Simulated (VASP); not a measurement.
# Si2Ni (w_r1.pb): single point with PBE

Si2Ni (w_r1.pb), a slab with vacuum:

```xyz
6
Lattice="4.0740 0.0000 0.0000 -2.0370 3.5282 0.0000 0.0000 0.0000 30.4002" Properties=species:S:1:pos:R:3 pbc="T T T"
Si   -2.0370    3.5282   20.2993
Si    0.0000    2.3521   21.5611
Si    2.0370    1.1761   23.2322
Si   -2.0370    3.5282   24.4896
Ni    2.0370    1.1761   20.8457
Ni    0.0000    2.3521   23.8631
```

| Property | Result |
| --- | --- |
| Program | VASP 6.6.1 |
| Task | single point |
| Functional | PBE |
| Potentials or basis | VASP PAW PBE potentials, release 64 (Si, Ni) |
| Cutoff | 520 eV |
| k mesh | 9 × 9 × 1 |
| Occupations | methfessel-paxton, width 0.1 eV |
| Spin | no spin polarisation |
| Dipole correction | yes |
| Further INCAR settings | ALGO = Normal; EDIFF = 1e-06; NBANDS = 27; NELMDL = -8 |

```yaml
Largest_force: 0.520 eV/Å
Band_gap_on_the_k_mesh: zero (band 18 reaches -1.24 eV, above the bottom of band 19 at -2.37 eV)
```

Forces in eV/Å, atoms in the order of the input:
```
Si   0.000  0.000 -0.190
Si   0.000  0.000 -0.376
Si   0.000  0.000 -0.058
Si   0.000  0.000  0.005
Ni   0.000  0.000  0.520
Ni   0.000  0.000  0.099
```

Levels at points of the mesh, in eV from the Fermi level:
```
           k point  band 15  band 16  band 17  band 18  band 19  band 20  band 21  band 22
(0.00, 0.00, 0.00)    -0.25    -0.25     0.38     0.77     1.01     1.01     1.61     1.73
```

It took 7.1 min on 1 thread of Intel(R) Xeon(R) Platinum 8259CL CPU @ 2.50GHz (Skylake/Cascade Lake), on a shared host, peak memory 0.55 GiB.

Spin polarisation is off, so any magnetic state and its effect on volume and gap are missing.
